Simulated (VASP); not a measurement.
A run of VASP 6.6.1 is set up as follows.

The input INCAR:

```
ALGO = Normal ; EDIFF = 1E-6
ENCUT = 700 ; GGA = CA
GGA_COMPAT = False ; ISIF = 2
ISMEAR = -1 ; LASPH = True
LCHARG = False ; LREAL = False
LWAVE = False ; NBANDS = 20
NELM = 120 ; PREC = Accurate
SIGMA = 0.05
```

KPOINTS

```
k-points
0
Gamma
  10 10 10
```

The input POSCAR:

```
CdO
1.0
    0.0000000000      2.3177461075      2.3177461075
    2.3177461075      0.0000000000      2.3177461075
    2.3177461075      2.3177461075      0.0000000000
Cd O
1 1
Direct
    0.0000000000      0.0000000000      0.0000000000
    0.5000000000      0.5000000000      0.5000000000
```

Potentials or basis: VASP PAW LDA potentials, release 64 (Cd_sv_GW, O).

Launch:

```sh
$ cat potpaw_LDA.64/Cd_sv_GW/POTCAR potpaw_LDA.64/O/POTCAR > POTCAR
$ mpirun -np 1 vasp_std > vasp.out
```

Task: What does it give for the pressure?

Result: 0.1 GPa.

Task: What does it give for the band gap on the k mesh?

Result: Zero (bands 13 and 14 overlap by 0.42 eV).

Caveat: semilocal functionals underestimate gaps, and a narrow one can read as zero.

Run time: the LDA single point behind this (2 atoms in its input) needed 24 s (wall time) on one MPI rank of Intel Xeon Platinum 8488C (Sapphire Rapids). The host was shared with other jobs.
